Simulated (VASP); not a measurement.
HfB3N:

```
Hf B N
1.0
     2.57864    1.48878    2.74969
    -2.57864    1.48878    2.74969
     0.00000   -2.97756    2.74969
Hf B N
1 3 1
Direct
  0.00000 0.00000 0.00000
  0.50000 0.50000 0.00000
  0.00000 0.50000 0.50000
  0.50000 0.00000 0.50000
  0.50000 0.50000 0.50000
```

The cell was generated, and may not be a known phase.

```yaml
Program: VASP 6.6.1
Task: relaxation of cell and atoms
Functional: PBE
Potentials_or_basis: VASP PAW PBE potentials, release 64 (Hf_pv, B, N)
Cutoff: 600 eV
k_mesh: 4 × 4 × 4
Occupations: gaussian, width 0.2 eV
Spin: no spin polarisation
```

At the start: pressure -28.6 GPa; volume 12.67 Å³/atom.

Q: Where does the relaxation end?

A: Over 5 steps the energy falls by 343.6 meV/atom and the volume is 9.59 Å³/atom (-24.3 %); space group R-3m (No. 166, to 0.1 Å) before and after.

Step by step:
```tsv
step	energy change (eV)	largest force (eV/Å)	pressure (GPa)	volume (Å³)
1	0.0000	0.0000	-28.56	63.34
2	-1.4571	0.0000	17.55	44.79
3	-1.6804	0.0000	-0.63	48.71
4	-1.7117	0.0000	-0.30	48.25
5	-1.7178	0.0000	0.10	47.95
```

Final structure:
```cif
data_structure
_symmetry_space_group_name_H-M 'P 1'
_symmetry_Int_Tables_number 1
_cell_length_a 3.6903
_cell_length_b 3.6903
_cell_length_c 3.6903
_cell_angle_alpha 79.362
_cell_angle_beta 79.362
_cell_angle_gamma 79.362
_cell_volume 47.95
loop_
_atom_site_label
_atom_site_type_symbol
_atom_site_fract_x
_atom_site_fract_y
_atom_site_fract_z
_atom_site_occupancy
Hf1 Hf 0.00000 0.00000 0.00000 1
B1 B 0.50000 0.50000 0.00000 1
B2 B 0.00000 0.50000 0.50000 1
B3 B 0.50000 0.00000 0.50000 1
N1 N 0.50000 0.50000 0.50000 1
```

Caveat: the k points lie up to 0.44 Å⁻¹ apart in the final cell, too coarse for converged energies and pressures of a metal; the volume moved by over 15 % at a fixed basis, so the end points are rough.

Cost: the PBE cell relaxation behind this (5 atoms in its input) took 52 s of wall time on one MPI rank of Intel Xeon 8481C. Launch command: `mpirun -np 1 vasp_std > vasp.out`. The host was shared with other jobs, which can slow a run.
